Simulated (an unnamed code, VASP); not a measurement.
# LaS in VASP and in the unnamed code

```
La S
1.0
     0.00000    2.88408    2.88408
     2.88408    0.00000    2.88408
     2.88408    2.88408    0.00000
La S
1 1
Direct
  0.00000 0.00000 0.00000
  0.50000 0.50000 0.50000
```

Alike in both runs: functional LDA; k mesh 10 × 10 × 10; occupations gaussian, width 0.1 eV; no spin polarisation.

The unnamed code relaxed the structure, and its values are those at the end. VASP's run is a single point on that final structure, the one shown.

```csv
,VASP,unnamed code
version,VASP 6.6.1,unnamed code
potentials or method,"VASP PAW LDA potentials, release 64 (La, S)","scalar-relativistic, plane waves, PAW"
plane-wave cutoff (eV),500,420
valence electrons in the cell,17,17
```

```csv
,VASP,unnamed code,unnamed code less VASP
gap on the k mesh at the Fermi level (eV),none,none,-
pressure (GPa),-0.1,0.0,+0.06
```

The unnamed code warns that its potentials were made for another functional, while VASP's fit it. LDA's correlation is that of Perdew and Zunger in VASP and of Perdew and Wang (1992) in the unnamed code. A gap of «none» marks a metal or a gap that the smearing closes.

Spin-orbit coupling is off throughout.

Time and hardware:

|  | VASP | unnamed code |
| --- | --- | --- |
| wall time | not given | 4.2 s |
| run on | 1 core | 4 threads |
| processor | Intel Xeon (Emerald Rapids) | Arm Neoverse V1 |
| launch command | `mpirun -np 1 vasp_std > vasp.out` | `dft run input.yaml --threads 4 --pin off --max-ram 10240MiB --backend cpu --events-out ev --progress --plain --runs-dir out` |

Each time is that of a single run on a host shared with other jobs, which can slow it. The unnamed code's time covers its whole relaxation, of 6 steps. The unnamed code was a development build.
